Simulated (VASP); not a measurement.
The system is AgCl.

```
CELL_PARAMETERS angstrom
3.53000 0.00000 0.00000
0.00000 4.01100 0.00000
-0.97255 0.00000 5.15201
ATOMIC_POSITIONS crystal
Ag 0.15700 0.25000 0.21000
Ag 0.84300 0.75000 0.79000
Cl 0.30800 0.25000 0.70500
Cl 0.69200 0.75000 0.29500
```

Program: VASP 6.6.1. Alike in all runs: task single point; no spin polarisation; cell as given; k mesh 3 × 3 × 2; smearing gaussian 0.01 eV.

Task: Order these runs on this cell by their band gap on the k mesh, lowest first.
A. level LDA; potentials or basis VASP PAW LDA potentials, release 64 (Ag, Cl); cutoff (eV) 500
B. level HSE06; potentials or basis VASP PAW PBE potentials, release 64 (Ag, Cl); cutoff (eV) 400; grid for exact exchange (PRECFOCK) Normal; share of exact exchange 0.25; screening parameter 0.2079 1/Å
C. level PBE0; potentials or basis VASP PAW PBE potentials, release 64 (Ag, Cl); cutoff (eV) 400; grid for exact exchange (PRECFOCK) Normal; share of exact exchange 0.25

Result: A (0.60 eV), B (2.20 eV), C (2.97 eV).

Caveats: all runs use coarse meshes; semilocal functionals underestimate gaps, and a narrow one can read as zero (at least some runs).

A k mesh can miss the band edges.

Wall time of the runs with 4 atoms in the input: LDA single point, 9.9 s; HSE06 single point, 5.1 min; PBE0 single point, 5.2 min. They ran on one MPI rank of AMD EPYC 7R13 (Zen 3). Launch command: `mpirun -np 1 vasp_std > vasp.out`. Each time covers all that its run computed. The hosts were shared, so the times are rough.
